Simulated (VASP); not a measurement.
# TiB2 (P6/mmm) in VASP: notebook

TiB2 is run at these levels: LDA; tasks: relaxation of cell and atoms, single point.

Everything below comes from runs of VASP 6.6.1. Logs are shortened: lines on timing, memory, paths and dates and some standing lists are left out, and cuts for length are marked.

## 1. The cell of the first run

The structure is hexagonal, space group P6/mmm (No. 191). Conventional cell: a = 2.995 Å, b = 2.995 Å, c = 3.157 Å, α = 90.00°, β = 90.00°, γ = 120.00°. Ti (site symmetry 6/mmm) has 12 B at 2.34 Å and 8 Ti at 3.00 to 3.16 Å within 3.2 Å. Within 2.4 Å of B (site symmetry -6m2) lie 3 B at 1.73 Å and 6 Ti at 2.34 Å.

## 2. Relaxation of cell and atoms, LDA

File INCAR:

```
  ALGO = Normal
  EDIFF = 1E-7
  EDIFFG = -0.002
  ENCUT = 500
  GGA = CA
  GGA_COMPAT = F
  IBRION = 2
  ISIF = 3
  ISMEAR = 0
  LASPH = T
  LCHARG = F
  LREAL = F
  LWAVE = F
  NELM = 120
  NELMIN = 4
  NSW = 100
  PREC = Accurate
  SIGMA = 0.1
```

File KPOINTS:

```
k-points
0
Gamma
  18 18 14
```

File POSCAR:

```
TiB2
1.0
    2.9951377451      0.0000000000      0.0000000000
   -1.4975688725      2.5938653751      0.0000000000
    0.0000000000      0.0000000000      3.1574986382
Ti B
1 2
Direct
    0.0000000000      0.0000000000      0.0000000000
    0.3333333333      0.6666666667      0.5000000000
    0.6666666667      0.3333333333      0.5000000000
```

Potentials or basis: VASP PAW LDA potentials, release 64 (Ti_sv, B).

Run with:

```console
cat potpaw_LDA.64/Ti_sv/POTCAR potpaw_LDA.64/B/POTCAR > POTCAR
mpirun -np 1 vasp_std > vasp.out
```

OUTCAR:

```text
EDIFF = 1E-7
   EDIFFG = -0.002
   ENCUT = 500
   GGA = CA
   IBRION = 2
   ISIF = 3
   ISMEAR = 0
   LASPH = T
   LREAL = F
   NELM = 120
   NELMIN = 4
   NSW = 100
   PREC = Accurate

 ion  position               nearest neighbor table
   1  0.000  0.000  0.000-   2 2.34   3 2.34   2 2.34   3 2.34   2 2.34   2 2.34   3 2.34   3 2.34
                             3 2.34   3 2.34   2 2.34   2 2.34
   2  0.333  0.667  0.500-   3 1.73   3 1.73   3 1.73   1 2.34   1 2.34   1 2.34   1 2.34   1 2.34
                             1 2.34
   3  0.667  0.333  0.500-   2 1.73   2 1.73   2 1.73   1 2.34   1 2.34   1 2.34   1 2.34   1 2.34
                             1 2.34

  LATTYP: Found a hexagonal cell.
 ALAT       =     2.9951377451
 C/A-ratio  =     1.0542081557

  Lattice vectors:

 A1 = (   2.9951377451,   0.0000000000,   0.0000000000)
 A2 = (  -1.4975688725,   2.5938653751,   0.0000000000)
 A3 = (   0.0000000000,   0.0000000000,   3.1574986382)

Analysis of symmetry for initial positions (statically):
=====================================================================
 Subroutine PRICEL returns:
 Original cell was already a primitive cell.

 Routine SETGRP: Setting up the symmetry group for a
 hexagonal supercell.

 Subroutine GETGRP returns: Found 24 space group operations
 (whereof 24 operations were pure point group operations)
 out of a pool of 24 trial point group operations.

The static configuration has the point symmetry D_6h.

Analysis of symmetry for dynamics (positions and initial velocities):
=====================================================================
 Subroutine PRICEL returns:
 Original cell was already a primitive cell.

 Routine SETGRP: Setting up the symmetry group for a
 hexagonal supercell.

 Subroutine GETGRP returns: Found 24 space group operations
 (whereof 24 operations were pure point group operations)
 out of a pool of 24 trial point group operations.

The dynamic configuration has the point symmetry D_6h.

 Subroutine INISYM returns: Found 24 space group operations
 (whereof 24 operations are pure point group operations),
 and found     1 'primitive' translations

----------------------------------------------------------------------------------------

                                     Primitive cell

  volume of cell :      24.5306

  direct lattice vectors                    reciprocal lattice vectors
     2.995137745  0.000000000  0.000000000     0.333874461  0.192762510  0.000000000
    -1.497568873  2.593865375  0.000000000     0.000000000  0.385525020  0.000000000
     0.000000000  0.000000000  3.157498638     0.000000000  0.000000000  0.316706392

  length of vectors
     2.995137745  2.995137745  3.157498638     0.385525020  0.385525020  0.316706392

  position of ions in fractional coordinates (direct lattice)
     0.000000000  0.000000000  0.000000000
     0.333333333  0.666666667  0.500000000
     0.666666667  0.333333333  0.500000000

  ion indices of the primitive-cell ions
   primitive index   ion index
                 1           1
                 2           2
                 3           3

----------------------------------------------------------------------------------------

 KPOINTS: k-points

Automatic generation of k-mesh.
 Grid dimensions read from file:
 generate k-points for:   18   18   14

 Generating k-lattice:

  Cartesian coordinates                     Fractional coordinates (reciprocal lattice)
     0.018548581  0.010709028  0.000000000     0.055555556  0.000000000  0.000000000
     0.000000000  0.021418057  0.000000000     0.000000000  0.055555556  0.000000000
     0.000000000  0.000000000  0.022621885     0.000000000  0.000000000  0.071428571

  Length of vectors
     0.021418057  0.021418057  0.022621885

  Shift w.r.t. Gamma in fractional coordinates (k-lattice)
     0.000000000  0.000000000  0.000000000

 Subroutine IBZKPT returns following result:
 ===========================================

 Found    296 irreducible k-points:

 Following reciprocal coordinates:
            Coordinates               Weight
  0.000000  0.000000  0.000000      1.000000
  0.055556 -0.000000  0.000000      6.000000
  0.111111 -0.000000  0.000000      6.000000
  0.166667 -0.000000  0.000000      6.000000
  0.222222 -0.000000  0.000000      6.000000
  0.277778 -0.000000  0.000000      6.000000
[... 16 lines left out ...]
  0.333333  0.111111  0.000000     12.000000
  0.388889  0.111111  0.000000     12.000000
 [... further k-points ...]
   k-points           NKPTS =    296   k-points in BZ     NKDIM =    296   number of bands    NBANDS=     13
   number of dos      NEDOS =    301   number of ions     NIONS =      3
   total plane-waves  NPLWV =  13824
   dimension x,y,z NGX =    24 NGY =   24 NGZ =   24
   dimension x,y,z NGXF=    48 NGYF=   48 NGZF=   48
   ions per type =               1   2
   NGX,Y,Z   is equivalent  to a cutoff of  13.32, 13.32, 12.64 a.u.
   NGXF,Y,Z  is equivalent  to a cutoff of  26.64, 26.64, 25.27 a.u.
 SYSTEM =  unknown system
   PREC   = accura    normal or accurate (medium, high low for compatibility)
   ISTART =      0    job   : 0-new  1-cont  2-samecut
   ICHARG =      2    charge: 1-file 2-atom 10-const
   ISPIN  =      1    spin polarized calculation?
   LNONCOLLINEAR =      F non collinear calculations
   LSORBIT =      F    spin-orbit coupling
   LASPH  =      T    aspherical Exc in radial PAW
   ENCUT  =  500.0 eV  36.75 Ry    6.06 a.u.   5.46  5.46  5.76*2*pi/ulx,y,z
   NELM   =    120;   NELMIN=  4; NELMDL= -5     # of ELM steps
   EDIFF  = 0.1E-06   stopping-criterion for ELM
   LREAL  =      F    real-space projection
   EDIFFG = -.2E-02   stopping-criterion for IOM
   NSW    =    100    number of steps for IOM
   IBRION =      2    ionic relax: 0-MD 1-quasi-New 2-CG
   NFREE  =      1    steps in history (QN), initial steepest desc. (CG)
   ISIF   =      3    stress and relaxation
   ISYM   =      2    0-nonsym 1-usesym 2-fastsym
   POTIM  = 0.5000    time-step for ionic-motion
   TEBEG  =    0.0;   TEEND  =   0.0 temperature during run
   PSTRESS=    0.0 pullay stress
   NELECT =      18.0000    total number of electrons
   NUPDOWN=      -1.0000    fix difference up-down
   EMIN   =  10.00;   EMAX   =-10.00  energy-range for DOS
   EFERMI =   0.00;   METHOD = LEGACY
   ISMEAR =     0;   SIGMA  =   0.10  broadening in eV -4-tet -1-fermi 0-gaus
   EFERMI_NEDOS =   21; number of points for ismear=-14 and -15
   IALGO  =     38    algorithm
   IMIX   =      4    mixing-type and parameters
     AMIX     =   0.40;   BMIX     =  1.00
     AMIX_MAG =   1.60;   BMIX_MAG =  1.00
  volume/ion in A,a.u.               =       8.18        55.18
  Fermi-wavevector in a.u.,A,eV,Ry     =   1.476601  2.790372 29.665475  2.180351
  Thomas-Fermi vector in A             =   2.591108
   LORBIT       =      0    0 simple, 1 ext, 2 COOP (PROOUT), +10 PAW based schemes
   GGA     = CA    functional components
   LHFCALC =     F    Hartree Fock is set to
   AEXX    =    0.0000 exact exchange contribution
   IVDW    =     0    specifies the selected vdW correction
   LEPSILON=     F    determine dielectric tensor
   LRPA    =     F    only Hartree local field effects (RPA)
 conjugate gradient relaxation of ions
 non-spin polarized calculation
 Gauss-broadening in eV      SIGMA  =   0.10
  energy-cutoff  :      500.00
  volume of cell :       24.53
 maximum number of plane-waves:       646
 NGX is ok and might be reduce to    24

--------------------------------------- Ionic step        1  -------------------------------------------

 number of electron      18.0000000 magnetization

 Free energy of the ion-electron system (eV)
  ---------------------------------------------------
  ext. energy  EPLUGINS =         0.00000000
  ---------------------------------------------------
  free energy    TOTEN  =       -26.92178110 eV

  energy without entropy =      -26.92005869  energy(sigma->0) =      -26.92091989

------------------------ aborting loop because EDIFF is reached ----------------------------------------

  FORCE on cell =-STRESS in cart. coord.  units (eV):
  Direction    XX          YY          ZZ          XY          YZ          ZX
  --------------------------------------------------------------------------------------
  -------------------------------------------------------------------------------------
  Total        0.0427198      0.0427198      0.1315825      0.0000000      0.0000000     -0.0000000
  in kB        2.7901821      2.7901821      8.5941203      0.0000000      0.0000000     -0.0000000
  external PRESSURE =       4.7248282 kB  Pullay stress =       0.0000000 kB

 VOLUME and BASIS-vectors are now :
 -----------------------------------------------------------------------------
  energy-cutoff  :      500.00
  volume of cell :       24.53
      direct lattice vectors                 reciprocal lattice vectors
     2.995137745  0.000000000  0.000000000     0.333874461  0.192762510  0.000000000
    -1.497568873  2.593865375  0.000000000     0.000000000  0.385525020  0.000000000
     0.000000000  0.000000000  3.157498638     0.000000000  0.000000000  0.316706392
[... 149 lines left out ...]
 POSITION                                       TOTAL-FORCE (eV/Angst)
 -----------------------------------------------------------------------------------
     -0.00000      0.00000      3.16295        -0.000000      0.000000      0.000000
     -0.00000      1.72930      1.58148        -0.000000      0.000000      0.000000
      1.49761      0.86465      1.58148         0.000000     -0.000000     -0.000000
 -----------------------------------------------------------------------------------
    total drift:                               -0.000000      0.000000      0.000000

  FREE ENERGIE OF THE ION-ELECTRON SYSTEM (eV)
  ---------------------------------------------------
  free  energy   TOTEN  =       -26.9218959383 eV

  energy  without entropy=      -26.9201825347  energy(sigma->0) =      -26.92103924

--------------------------------------- Ionic step        6  -------------------------------------------

 number of electron      17.9999999 magnetization

 Free energy of the ion-electron system (eV)
  ---------------------------------------------------
  ext. energy  EPLUGINS =         0.00000000
  ---------------------------------------------------
  free energy    TOTEN  =       -26.92189646 eV

  energy without entropy =      -26.92018185  energy(sigma->0) =      -26.92103915

 E-fermi :  10.4452     XC(G=0): -13.1618

 val. band max:       10.4265891636   @ k =   0.0556   0.0556   0.5000
 cond. band min:      10.4479765168   @ k =   0.0000   0.0000   0.3571
 fundamental gap:      0.0213873532
 Fermi energy:        10.4452093889

 k-point     1 :       0.0000    0.0000    0.0000
  band No.  band energies     occupation
      1     -45.7187      2.00000
      2     -22.4659      2.00000
      3     -22.1232      2.00000
      4     -22.1232      2.00000
      5      -3.1065      2.00000
      6       7.6621      2.00000
      7       7.6621      2.00000
      8       8.2104      2.00000
      9       8.2455      2.00000
     10      12.4148      0.00000
     11      12.4148      0.00000
     12      14.3091      0.00000
     13      14.3091      0.00000

 k-point     2 :       0.0556   -0.0000    0.0000
  band No.  band energies     occupation
      1     -45.7166      2.00000
      2     -22.4634      2.00000
      3     -22.1381      2.00000
      4     -22.1266      2.00000
      5      -3.0455      2.00000
      6       7.4945      2.00000
      7       7.6556      2.00000
      8       8.1849      2.00000
      9       8.2406      2.00000
     10      12.3961      0.00000
     11      12.5318      0.00000
[... 339 lines left out ...]
 k-point    24 :       0.3889    0.1111    0.0000
  band No.  band energies     occupation
      1     -45.6510      2.00000
      2     -22.5699      2.00000
      3     -22.3834      2.00000
      4     -22.2649      2.00000
      5       0.4724      2.00000
      6       2.1068      2.00000
      7       5.8799      2.00000
      8       7.3048      2.00000
      9       9.2122      2.00000
     10      10.9506      0.00000
     11      12.8172      0.00000
     12      13.6458      0.00000
     13      15.0835      0.00000

 [... further k-points ...]

------------------------ aborting loop because EDIFF is reached ----------------------------------------

  FORCE on cell =-STRESS in cart. coord.  units (eV):
  Direction    XX          YY          ZZ          XY          YZ          ZX
  --------------------------------------------------------------------------------------
  -------------------------------------------------------------------------------------
  Total        0.0024621      0.0024621      0.0025844      0.0000000     -0.0000000      0.0000000
  in kB        0.1605132      0.1605132      0.1684871      0.0000000     -0.0000000      0.0000000
  external PRESSURE =       0.1631712 kB  Pullay stress =       0.0000000 kB

 VOLUME and BASIS-vectors are now :
 -----------------------------------------------------------------------------
  energy-cutoff  :      500.00
  volume of cell :       24.58
      direct lattice vectors                 reciprocal lattice vectors
     2.995405257  0.000000000 -0.000000000     0.333844643  0.192745295  0.000000000
    -1.497702629  2.594097048  0.000000000    -0.000000000  0.385490589 -0.000000000
    -0.000000000  0.000000000  3.162714002     0.000000000 -0.000000000  0.316184138

 POSITION                                       TOTAL-FORCE (eV/Angst)
 -----------------------------------------------------------------------------------
      0.00000      0.00000     -0.00000         0.000000      0.000000      0.000000
     -0.00000      1.72940      1.58136        -0.000000      0.000000     -0.000000
      1.49770      0.86470      1.58136         0.000000     -0.000000      0.000000
 -----------------------------------------------------------------------------------
    total drift:                               -0.000000      0.000000      0.000000

  FREE ENERGIE OF THE ION-ELECTRON SYSTEM (eV)
  ---------------------------------------------------
  free  energy   TOTEN  =       -26.9218964564 eV

  energy  without entropy=      -26.9201818464  energy(sigma->0) =      -26.92103915

 reached required accuracy - stopping structural energy minimisation
```

Run time: 3.1 min. Hardware: 1 thread of Intel Xeon 8481C, shared host; peak memory 0.22 GiB.

Results:

* Free energy: -26.9219 eV
* Relaxed volume: 8.19 Å³/atom
* Relaxed cell: a = 2.995 Å, b = 2.995 Å, c = 3.163 Å, α = 90.00°, β = 90.00°, γ = 120.00°
* Space group after relaxing (to 0.1 Å): P6/mmm (No. 191)
* Energy gained by relaxing: 0.0 meV/atom
* Ionic steps: 6
* Pressure after relaxing: 0.0 GPa
* Band gap on the k mesh: zero (bands 9 and 10 overlap by 0.64 eV)

The path:
```tsv
step	energy change (eV)	largest force (eV/Å)	pressure (GPa)	volume (Å³)
1	0.0000	0.0000	0.47	24.53
2	-0.0001	0.0000	-0.45	24.62
3	-0.0001	0.0000	-0.10	24.58
4	-0.0001	0.0000	-0.08	24.58
5	-0.0001	0.0000	0.03	24.57
6	-0.0001	0.0000	0.02	24.58
```

Final structure:
```yaml
crystal:
  lattice:
    - [2.99541, 0.00000, 0.00000]
    - [-1.49770, 2.59410, 0.00000]
    - [0.00000, 0.00000, 3.16271]
  atoms:
    - { symbol: Ti, position: [0.00000, 0.00000, 0.00000] }
    - { symbol: B, position: [0.33333, 0.66667, 0.50000] }
    - { symbol: B, position: [0.66667, 0.33333, 0.50000] }
```

[end of part 1 of 2]

The gap in the log of VASP goes by the Fermi energy; the results here count the filled bands.